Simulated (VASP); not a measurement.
A run of VASP 6.6.1:

INCAR

```
SYSTEM = Y
ALGO = Normal
EDIFF = 1E-6
ENCUT = 500
GGA = PS
GGA_COMPAT = .False.
ISIF = 2
ISMEAR = 0
LASPH = .True.
LCHARG = .False.
LREAL = .False.
LWAVE = .False.
NBANDS = 18
NELM = 120
PREC = Accurate
SIGMA = 0.1
```

Contents of KPOINTS:

```
k-points
0
Gamma
  6 6 4
  0 0 0
```

File POSCAR:

```
Y
1.0
    3.6514992371      0.0000000000      0.0000000000
   -1.8257496185      3.1622911012      0.0000000000
    0.0000000000      0.0000000000      5.7474000000
Y
2
Direct
    0.3333333333      0.6666666667      0.2500000000
    0.6666666667      0.3333333333      0.7500000000
```

Potentials or basis: VASP PAW PBE potentials, release 64 (Y_sv).

Launch:

```console
$ cat potpaw_PBE.64/Y_sv/POTCAR > POTCAR
$ mpirun -np 1 vasp_std > vasp.out
```

Hardware: 1 thread of Intel(R) Xeon(R) Processor (Emerald Rapids) (shared host).

Problem. How long does it take, and how much memory?

Solution. Wall time 56 s on 1 thread of Intel(R) Xeon(R) Processor (Emerald Rapids), on a shared host, peak memory 0.18 GiB. Counts: scf iterations 14, k points 21.
